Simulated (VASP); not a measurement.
# Na32H33 (a cell with a defect) in VASP: relaxation of the atoms with PBEsol

Aim: the relaxation of the atoms of Na32H33 (a cell with a defect) with PBEsol.

Program: VASP 6.6.1. These are calculated values, not measurements. Logs are shortened: lines on timing, memory, paths and dates and some standing lists are left out, and cuts for length are marked.

## 1. The cell of the first run

The cell holds a defect, 65 atoms: a = 9.586 Å, b = 9.586 Å, c = 9.586 Å, α = 90.00°, β = 90.00°, γ = 90.00°.

## 2. Relaxation of the atoms, PBEsol

INCAR reads:

```
PREC = Accurate
ENCUT = 520
EDIFF = 1E-6
ISMEAR = -1
SIGMA = 0.05
LREAL = Auto
LASPH = True
NELM = 100
ALGO = Normal
ISIF = 2
LWAVE = False
LCHARG = False
GGA = PS
IBRION = 2
NSW = 100
EDIFFG = -0.03
NELECT = 256.0
ISYM = 0
NCORE = 2
```

KPOINTS reads:

```
Automatic mesh
0
Gamma
  1 1 1
  0.25 0.25 0.25
```

POSCAR reads:

```
Na32H33
1.0
    9.5855340000      0.0000000000      0.0000000000
    0.0000000000      9.5855340000      0.0000000000
    0.0000000000      0.0000000000      9.5855340000
H Na
33 32
Direct
    0.2476050000      0.9974020000      0.9982050000
    0.2493810000      0.9978050000      0.5015580000
    0.2478520000      0.5024740000      0.9985550000
    0.2493830000      0.4986030000      0.4998060000
    0.7539260000      0.0038370000      0.9981780000
    0.7468950000      0.0038720000      0.4982940000
    0.7479510000      0.5039190000      0.9976690000
    0.7486870000      0.4967280000      0.5012310000
    0.9986790000      0.2488640000      0.9942190000
    0.0002100000      0.2514650000      0.5012610000
    0.0002200000      0.7464700000      0.0043310000
    0.9981950000      0.7491550000      0.4986530000
    0.4997890000      0.2522490000      0.0004070000
    0.4985360000      0.2514900000      0.5003160000
    0.4981640000      0.7539640000      0.0032260000
    0.5008200000      0.7503570000      0.5019500000
    0.0014430000      0.0022850000      0.2502790000
    0.0004300000      0.9952040000      0.7487310000
    0.0000090000      0.5022080000      0.2517880000
    0.0011560000      0.5018700000      0.7510080000
    0.4981050000      0.0011360000      0.2500780000
    0.4996540000      0.9962140000      0.7489210000
    0.4996940000      0.4978430000      0.2484120000
    0.5022590000      0.4997360000      0.7493570000
    0.4933910000      0.4983680000      0.5009500000
    0.2490340000      0.2512570000      0.2499280000
    0.2492900000      0.2476390000      0.7490700000
    0.2515160000      0.7519390000      0.2551190000
    0.2500260000      0.7498300000      0.7515040000
    0.7490940000      0.2511980000      0.2476620000
    0.7514070000      0.2472560000      0.7491780000
    0.7542380000      0.7524760000      0.2488280000
    0.7464070000      0.7484460000      0.7503000000
    0.9967940000      0.0022050000      0.0019120000
    0.9993900000      0.9987370000      0.4985020000
    0.9987070000      0.4986380000      0.9992040000
    0.9992470000      0.4995850000      0.4981730000
    0.5008000000      0.9983750000      0.0006350000
    0.5019400000      0.9974060000      0.5016790000
    0.4997670000      0.5057530000      0.9997030000
    0.2502940000      0.2473320000      0.0006630000
    0.2496850000      0.2505360000      0.4996380000
    0.2481770000      0.7536620000      0.0002410000
    0.2531760000      0.7522530000      0.4997650000
    0.7506140000      0.2490560000      0.0008190000
    0.7484300000      0.2517360000      0.5008690000
    0.7476240000      0.7492710000      0.0012650000
    0.7522390000      0.7471540000      0.5009690000
    0.2526200000      0.9969790000      0.2487510000
    0.2474800000      0.0006150000      0.7469290000
    0.2502860000      0.5000070000      0.2527850000
    0.2522840000      0.4979230000      0.7439900000
    0.7472120000      0.0018160000      0.2476410000
    0.7486460000      0.9962660000      0.7498380000
    0.7494610000      0.5007470000      0.2511740000
    0.7490050000      0.5002260000      0.7502860000
    0.0006780000      0.2519610000      0.2487170000
    0.9984250000      0.2490940000      0.7458030000
    0.9941180000      0.7486100000      0.2511820000
    0.0002130000      0.7519630000      0.7536210000
    0.5025750000      0.2504210000      0.2476880000
    0.4989450000      0.2501780000      0.7487140000
    0.5001210000      0.7519520000      0.2517210000
    0.4975690000      0.7513160000      0.7506630000
    0.3729040000      0.3754810000      0.3746590000
```

Potentials or basis: VASP PAW PBE potentials, release 64 (H, Na_pv).

The run is started by

```bash
$ cat potpaw_PBE.64/H/POTCAR potpaw_PBE.64/Na_pv/POTCAR > POTCAR
$ mpirun -np 4 vasp_std > vasp.out
```

OUTCAR:

```text
PREC = Accurate
   ENCUT = 520
   EDIFF = 1E-6
   ISMEAR = -1
   LREAL = Auto
   LASPH = True
   NELM = 100
   ISIF = 2
   GGA = PS
   IBRION = 2
   NSW = 100
   EDIFFG = -0.03
   NELECT = 256.0
   ISYM = 0

 ion  position               nearest neighbor table
   1  0.248  0.997  0.998-
   2  0.249  0.998  0.502-
   3  0.248  0.502  0.999-
   4  0.249  0.499  0.500-
   5  0.754  0.004  0.998-
   6  0.747  0.004  0.498-
[... 33 lines left out ...]
  40  0.500  0.506  1.000-
  41  0.250  0.247  0.001-
  42  0.250  0.251  0.500-  65 2.07
  43  0.248  0.754  0.000-
  44  0.253  0.752  0.500-
  45  0.751  0.249  0.001-
  46  0.748  0.252  0.501-
  47  0.748  0.749  0.001-
  48  0.752  0.747  0.501-
  49  0.253  0.997  0.249-
  50  0.247  0.001  0.747-
  51  0.250  0.500  0.253-  65 2.04
  52  0.252  0.498  0.744-
  53  0.747  0.002  0.248-
  54  0.749  0.996  0.750-
  55  0.749  0.501  0.251-
  56  0.749  0.500  0.750-
  57  0.001  0.252  0.249-
  58  0.998  0.249  0.746-
  59  0.994  0.749  0.251-
  60  0.000  0.752  0.754-
  61  0.503  0.250  0.248-  65 2.11
  62  0.499  0.250  0.749-
  63  0.500  0.752  0.252-
  64  0.498  0.751  0.751-
  65  0.373  0.375  0.375-  51 2.04  42 2.07  61 2.11

IMPORTANT INFORMATION: All symmetrisations will be switched off!
NOSYMM: (Re-)initialisation of all symmetry stuff for point group C_1.

----------------------------------------------------------------------------------------

                                     Primitive cell

  volume of cell :     880.7425

  direct lattice vectors                    reciprocal lattice vectors
     9.585534000  0.000000000  0.000000000     0.104323870  0.000000000  0.000000000
     0.000000000  9.585534000  0.000000000     0.000000000  0.104323870  0.000000000
     0.000000000  0.000000000  9.585534000     0.000000000  0.000000000  0.104323870

  length of vectors
     9.585534000  9.585534000  9.585534000     0.104323870  0.104323870  0.104323870

  position of ions in fractional coordinates (direct lattice)
     0.247605000  0.997402000  0.998205000
     0.249381000  0.997805000  0.501558000
     0.247852000  0.502474000  0.998555000
     0.249383000  0.498603000  0.499806000
     0.753926000  0.003837000  0.998178000
     0.746895000  0.003872000  0.498294000
[... 57 lines left out ...]
     0.497569000  0.751316000  0.750663000
     0.372904000  0.375481000  0.374659000

  ion indices of the primitive-cell ions
   primitive index   ion index
                 1           1
                 2           2
                 3           3
                 4           4
                 5           5
                 6           6
[... 57 lines left out ...]
                64          64
                65          65

----------------------------------------------------------------------------------------

 KPOINTS: Automatic mesh

Automatic generation of k-mesh.
 Grid dimensions read from file:
 generate k-points for:    1    1    1

 Generating k-lattice:

  Cartesian coordinates                     Fractional coordinates (reciprocal lattice)
     0.104323870  0.000000000  0.000000000     1.000000000  0.000000000  0.000000000
     0.000000000  0.104323870  0.000000000     0.000000000  1.000000000  0.000000000
     0.000000000  0.000000000  0.104323870     0.000000000  0.000000000  1.000000000

  Length of vectors
     0.104323870  0.104323870  0.104323870

  Shift w.r.t. Gamma in fractional coordinates (k-lattice)
     0.250000000  0.250000000  0.250000000

 Subroutine IBZKPT returns following result:
 ===========================================

 Found      4 irreducible k-points:

 Following reciprocal coordinates:
            Coordinates               Weight
  0.250000  0.250000  0.250000      2.000000
 -0.250000  0.250000  0.250000      2.000000
 -0.250000 -0.250000  0.250000      2.000000
  0.250000 -0.250000  0.250000      2.000000
   k-points           NKPTS =      4   k-points in BZ     NKDIM =      4   number of bands    NBANDS=    162
[... 39 lines left out ...]
   LRPA    =     F    only Hartree local field effects (RPA)
 conjugate gradient relaxation of ions
 non-spin polarized calculation
  energy-cutoff  :      520.00
  volume of cell :      880.74
 maximum number of plane-waves:     23724
   NGX = 35   NGY = 35   NGZ = 35

--------------------------------------- Ionic step        1  -------------------------------------------

 number of electron     255.9999900 magnetization

 Free energy of the ion-electron system (eV)
  ---------------------------------------------------
  ext. energy  EPLUGINS =         0.00000000
  ---------------------------------------------------
  free energy    TOTEN  =      -159.84834409 eV

  energy without entropy =     -159.84511979  energy(sigma->0) =     -159.84673194

------------------------ aborting loop because EDIFF is reached ----------------------------------------

  FORCE on cell =-STRESS in cart. coord.  units (eV):
  Direction    XX          YY          ZZ          XY          YZ          ZX
  --------------------------------------------------------------------------------------
  -------------------------------------------------------------------------------------
  Total       -0.3952408     -0.2670998     -0.3237697     -1.2760627     -1.3477331     -1.0999857
  in kB       -0.7189910     -0.4858869     -0.5889763     -2.3213127     -2.4516900     -2.0010074
  external PRESSURE =      -0.5979514 kB  Pullay stress =       0.0000000 kB
[... 278 lines left out ...]
  FREE ENERGIE OF THE ION-ELECTRON SYSTEM (eV)
  ---------------------------------------------------
  free  energy   TOTEN  =      -161.5024729112 eV

  energy  without entropy=     -161.5015576701  energy(sigma->0) =     -161.50201529

 E-fermi :  -0.0957     XC(G=0):  -7.9606

 val. band max:       -1.1000764309   @ k =  -0.2500   0.2500   0.2500
 cond. band min:       0.8746591927   @ k =   0.2500   0.2500   0.2500
 fundamental gap:      1.9747356236
 Fermi energy:        -0.0957135627

 k-point     1 :       0.2500    0.2500    0.2500
  band No.  band energies     occupation
      1     -23.4261      2.00000
      2     -23.3621      2.00000
      3     -23.3564      2.00000
      4     -23.2780      2.00000
      5     -23.2680      2.00000
      6     -23.2511      2.00000
[... 561 lines left out ...]
    139       4.0173      0.00000
    140       4.0936      0.00000
 [bands above 140 left out]

[... ionic steps 4 to 71 ...]

--------------------------------------- Ionic step       72  -------------------------------------------

 number of electron     256.0000071 magnetization

------------------------ aborting loop because EDIFF is reached ----------------------------------------
[... 193 lines left out ...]
--------------------------------------- Ionic step       74  -------------------------------------------

 number of electron     256.0000076 magnetization

 Free energy of the ion-electron system (eV)
  ---------------------------------------------------
  ext. energy  EPLUGINS =         0.00000000
  ---------------------------------------------------
  free energy    TOTEN  =      -166.18019527 eV

  energy without entropy =     -166.18019527  energy(sigma->0) =     -166.18019527

 E-fermi :   0.1574     XC(G=0):  -7.9530

 val. band max:       -1.1155892049   @ k =  -0.2500   0.2500   0.2500
 cond. band min:       2.3846625650   @ k =   0.2500   0.2500   0.2500
 fundamental gap:      3.5002517699
 Fermi energy:         0.1574241260

 k-point     1 :       0.2500    0.2500    0.2500
  band No.  band energies     occupation
      1     -23.1821      2.00000
      2     -23.1708      2.00000
      3     -23.1660      2.00000
      4     -23.1586      2.00000
      5     -23.1494      2.00000
      6     -23.1452      2.00000
[... 561 lines left out ...]
    139       4.0223      0.00000
    140       4.1041      0.00000
 [bands above 140 left out]

------------------------ aborting loop because EDIFF is reached ----------------------------------------

  FORCE on cell =-STRESS in cart. coord.  units (eV):
  Direction    XX          YY          ZZ          XY          YZ          ZX
  --------------------------------------------------------------------------------------
  -------------------------------------------------------------------------------------
  Total       -1.8734744     -1.7822664     -1.7912506     -0.2892934      0.3862355      0.2896199
  in kB       -3.4080772     -3.2421587     -3.2585020     -0.5262598      0.7026092      0.5268536
  external PRESSURE =      -3.3029126 kB  Pullay stress =       0.0000000 kB
[... 80 lines left out ...]
  FREE ENERGIE OF THE ION-ELECTRON SYSTEM (eV)
  ---------------------------------------------------
  free  energy   TOTEN  =      -166.1801952699 eV

  energy  without entropy=     -166.1801952699  energy(sigma->0) =     -166.18019527

 reached required accuracy - stopping structural energy minimisation
```

Wall time 1.5 h (4 MPI ranks of Intel Xeon 6975P-C (Granite Rapids), shared host); peak memory 0.37 GiB.

Results:

| Quantity | Value |
| --- | --- |
| Free energy | -166.1802 eV |
| Energy gained by relaxing | 97.4 meV/atom |
| Ionic steps | 74 |
| Largest force after relaxing | 0.030 eV/Å |

Forces in eV/Å, atoms in the order of the input:
```
H    0.013 -0.002 -0.001
H    0.000 -0.002 -0.001
H    0.001  0.004  0.001
H   -0.008  0.002  0.001
H    0.002  0.002  0.002
H    0.002  0.004 -0.003
H    0.006  0.003  0.007
H    0.000  0.000  0.001
H    0.000  0.012  0.003
H   -0.004  0.002  0.008
H    0.003  0.002  0.001
H   -0.004  0.001 -0.004
H    0.007  0.001  0.000
H   -0.003 -0.009  0.002
H    0.005 -0.001  0.006
H   -0.001  0.006 -0.006
H   -0.001  0.004  0.003
H    0.003  0.000 -0.006
H   -0.003  0.009  0.006
H    0.004  0.001  0.002
H    0.002 -0.002  0.000
H    0.003 -0.016 -0.002
H   -0.005 -0.002 -0.017
H   -0.019 -0.021 -0.009
H   -0.009 -0.016 -0.007
H   -0.001  0.000  0.001
H    0.002  0.004  0.009
H   -0.003  0.006 -0.003
H    0.000 -0.007 -0.001
H    0.001  0.000  0.001
H    0.001 -0.001  0.004
H    0.002  0.002 -0.006
H   -0.003 -0.007  0.004
Na   0.009  0.011 -0.005
Na  -0.002  0.002  0.004
Na   0.000  0.002  0.006
Na  -0.004  0.001  0.008
Na   0.002 -0.002  0.001
Na   0.000 -0.004  0.002
Na   0.005  0.002 -0.003
Na   0.000 -0.002 -0.004
Na   0.005  0.006 -0.002
Na   0.005  0.009 -0.002
Na   0.005 -0.007 -0.002
Na   0.008  0.002  0.002
Na  -0.012 -0.007  0.002
Na   0.002  0.005  0.001
Na  -0.005  0.000  0.000
Na   0.004 -0.002 -0.002
Na   0.004 -0.004  0.006
Na  -0.007 -0.005  0.007
Na  -0.003  0.001 -0.008
Na  -0.002  0.001  0.004
Na   0.002  0.000 -0.002
Na   0.003  0.000 -0.002
Na  -0.005 -0.003 -0.001
Na  -0.007  0.010  0.000
Na  -0.001  0.002  0.010
Na  -0.002  0.003  0.002
Na   0.004 -0.002 -0.002
Na  -0.007 -0.002  0.006
Na   0.004  0.004 -0.008
Na   0.000  0.004 -0.002
Na   0.004 -0.004 -0.015
Na  -0.004  0.002  0.005
```

The path:
| step | energy change (eV) | largest force (eV/Å) | pressure (GPa) |
| --- | --- | --- | --- |
| 1 | 0.0000 | 2.6070 | -0.06 |
| 3 | -1.6541 | 1.5281 | -0.24 |
| 5 | -2.0251 | 1.4595 | -0.28 |
| 7 | -2.8821 | 1.4217 | -0.21 |
| 9 | -3.4690 | 1.5180 | -0.37 |
| 11 | -4.2233 | 2.7649 | -0.25 |
| 13 | -4.5368 | 2.2474 | -0.10 |
| 15 | -4.7504 | 1.3821 | 0.01 |
| 17 | -4.9065 | 1.9599 | 0.00 |
| 19 | -5.3678 | 2.1881 | -0.29 |
| 21 | -5.5497 | 1.2085 | -0.22 |
| 23 | -5.7060 | 1.2149 | -0.10 |
| 25 | -5.7680 | 0.8150 | -0.14 |
| 27 | -5.8706 | 0.9320 | -0.31 |
| 29 | -5.9626 | 0.4571 | -0.24 |
| 31 | -5.9890 | 1.2092 | -0.22 |
| 33 | -6.0593 | 0.5888 | -0.26 |
| 35 | -6.0807 | 0.5364 | -0.29 |
| 37 | -6.1253 | 0.4312 | -0.30 |
| 39 | -6.2120 | 0.2310 | -0.29 |
| 41 | -6.2551 | 0.2606 | -0.29 |
| 43 | -6.2615 | 0.3319 | -0.28 |
| 45 | -6.2656 | 0.2973 | -0.31 |
| 47 | -6.2859 | 0.1089 | -0.31 |
| 49 | -6.2997 | 0.1713 | -0.33 |
| 51 | -6.3018 | 0.3033 | -0.31 |
| 53 | -6.3052 | 0.1722 | -0.32 |
| 55 | -6.3116 | 0.1549 | -0.32 |
| 57 | -6.3161 | 0.1158 | -0.32 |
| 59 | -6.3186 | 0.3961 | -0.31 |
| 61 | -6.3200 | 0.3323 | -0.31 |
| 63 | -6.3234 | 0.0650 | -0.33 |
| 65 | -6.3236 | 0.0656 | -0.33 |
| 67 | -6.3254 | 0.0453 | -0.33 |
| 69 | -6.3283 | 0.0446 | -0.33 |
| 71 | -6.3295 | 0.1953 | -0.34 |
| 73 | -6.3308 | 0.1223 | -0.33 |
| 74 | -6.3319 | 0.0296 | -0.33 |

Final structure:
```cif
data_structure
_symmetry_space_group_name_H-M 'P 1'
_symmetry_Int_Tables_number 1
_cell_length_a 9.5855
_cell_length_b 9.5855
_cell_length_c 9.5855
_cell_angle_alpha 90.000
_cell_angle_beta 90.000
_cell_angle_gamma 90.000
_cell_volume 880.74
loop_
_atom_site_label
_atom_site_type_symbol
_atom_site_fract_x
_atom_site_fract_y
_atom_site_fract_z
_atom_site_occupancy
H1 H 0.24754 0.99819 0.99295 1
H2 H 0.24849 0.99754 0.49597 1
H3 H 0.25402 0.49797 0.98751 1
H4 H 0.25200 0.49720 0.49844 1
H5 H 0.74457 0.99722 0.99310 1
H6 H 0.74493 0.99656 0.49647 1
H7 H 0.74232 0.49719 0.98977 1
H8 H 0.74058 0.49689 0.50155 1
H9 H 0.99732 0.24824 0.99202 1
H10 H 0.99747 0.24834 0.49487 1
H11 H 0.99634 0.74521 0.99324 1
H12 H 0.99685 0.74523 0.49658 1
H13 H 0.49698 0.25500 0.98748 1
H14 H 0.49740 0.25230 0.49818 1
H15 H 0.49611 0.74400 0.99092 1
H16 H 0.49664 0.73927 0.50414 1
H17 H 0.99688 0.99647 0.24425 1
H18 H 0.99628 0.99739 0.74467 1
H19 H 0.99748 0.49636 0.24373 1
H20 H 0.99895 0.49711 0.74429 1
H21 H 0.49665 0.99747 0.24487 1
H22 H 0.49611 0.00091 0.74519 1
H23 H 0.49751 0.49755 0.24419 1
H24 H 0.49788 0.49678 0.75612 1
H25 H 0.53812 0.54350 0.70481 1
H26 H 0.24925 0.24920 0.24344 1
H27 H 0.25326 0.25410 0.74293 1
H28 H 0.24871 0.74528 0.24504 1
H29 H 0.25069 0.74462 0.74528 1
H30 H 0.74551 0.24861 0.24405 1
H31 H 0.74297 0.25208 0.74402 1
H32 H 0.74487 0.74512 0.24578 1
H33 H 0.73981 0.74124 0.74531 1
Na1 Na 0.99601 0.99660 0.99574 1
Na2 Na 0.99647 0.99641 0.49306 1
Na3 Na 0.99779 0.49687 0.99735 1
Na4 Na 0.99790 0.49704 0.49057 1
Na5 Na 0.49626 0.99911 0.99853 1
Na6 Na 0.49697 0.99812 0.49155 1
Na7 Na 0.49805 0.49926 0.01711 1
Na8 Na 0.24735 0.24825 0.99345 1
Na9 Na 0.24683 0.24703 0.49370 1
Na10 Na 0.24598 0.74761 0.99508 1
Na11 Na 0.24683 0.74756 0.49538 1
Na12 Na 0.74685 0.24723 0.99404 1
Na13 Na 0.74783 0.24750 0.49422 1
Na14 Na 0.74626 0.74691 0.99488 1
Na15 Na 0.74585 0.74598 0.49649 1
Na16 Na 0.24551 0.99738 0.24448 1
Na17 Na 0.24248 0.99921 0.74426 1
Na18 Na 0.24402 0.49755 0.24355 1
Na19 Na 0.22709 0.49911 0.74314 1
Na20 Na 0.74793 0.99664 0.24475 1
Na21 Na 0.74983 0.99784 0.74473 1
Na22 Na 0.75064 0.49703 0.24480 1
Na23 Na 0.77249 0.49514 0.74691 1
Na24 Na 0.99757 0.24525 0.24365 1
Na25 Na 0.99787 0.24378 0.74338 1
Na26 Na 0.99661 0.74770 0.24492 1
Na27 Na 0.99659 0.75088 0.74485 1
Na28 Na 0.49766 0.24401 0.24355 1
Na29 Na 0.49791 0.22774 0.74301 1
Na30 Na 0.49683 0.75071 0.24553 1
Na31 Na 0.49330 0.77491 0.74945 1
Na32 Na 0.49484 0.49428 0.46991 1
```

Levels at points of the mesh, in eV from the Fermi level:
| k point | band 126 | band 127 | band 128 | band 129 | band 130 | band 131 |
| --- | --- | --- | --- | --- | --- | --- |
| (0.25, 0.25, 0.25) | -1.29 | -1.29 | -1.27 | 2.23 | 2.82 | 2.90 |

Caveat: the cell carries a net charge on a neutralising background, which shifts energy and pressure; the cell is charged against a uniform background, so pressure and absolute levels hang on convention; the PAW data sets were made with another functional, which shifts forces and pressure a little.
